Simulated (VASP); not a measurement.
Crystal: PbS.

```
Pb S
1.0
     0.00000    2.96575    2.96575
     2.96575    0.00000    2.96575
     2.96575    2.96575    0.00000
Pb S
1 1
Direct
  0.00000 0.00000 0.00000
  0.50000 0.50000 0.50000
```

| Property | Result |
| --- | --- |
| Program | VASP 6.6.1 |
| Task | relaxation of cell and atoms |
| Functional | PBEsol |
| Dispersion | D4 |
| Potentials or basis | VASP PAW PBE potentials, release 64 (Pb_d, S) |
| Cutoff | 600 eV |
| k mesh | 8 × 8 × 8 |
| Occupations | gaussian, width 0.01 eV |
| Spin | collinear spin |
| Starting moments | [0.5, 0.0] μB |

At the start: pressure -2.1 GPa; volume 26.09 Å³/atom.

**Question.** How do energy, volume and symmetry change on relaxing?

**Answer.** Over 3 steps the energy falls by 6.1 meV/atom and the volume is 25.17 Å³/atom (-3.5 %); space group Fm-3m (No. 225, to 0.1 Å) before and after; moment 0.00 μB per cell.

Step by step:
| step | energy change (eV) | largest force (eV/Å) | pressure (GPa) | volume (Å³) |
| --- | --- | --- | --- | --- |
| 1 | 0.0000 | 0.0000 | -2.08 | 52.17 |
| 2 | -0.0103 | 0.0000 | 0.90 | 49.66 |
| 3 | -0.0122 | 0.0000 | 0.00 | 50.35 |

Final structure:
```
Pb S
1.0
     0.00000    2.93074    2.93074
     2.93074    0.00000    2.93074
     2.93074    2.93074    0.00000
Pb S
1 1
Direct
  0.00000 0.00000 0.00000
  0.50000 0.50000 0.50000
```

Caveat: the PAW data sets were made with another functional, which shifts forces and pressure a little.

Time and hardware: the PBEsol+D4 cell relaxation behind this (2 atoms in its input) took 53 s on one MPI rank of Intel Xeon 6975P-C (Granite Rapids). The command was `mpirun -np 1 vasp_std > vasp.out`. The host was shared, so the time is rough.
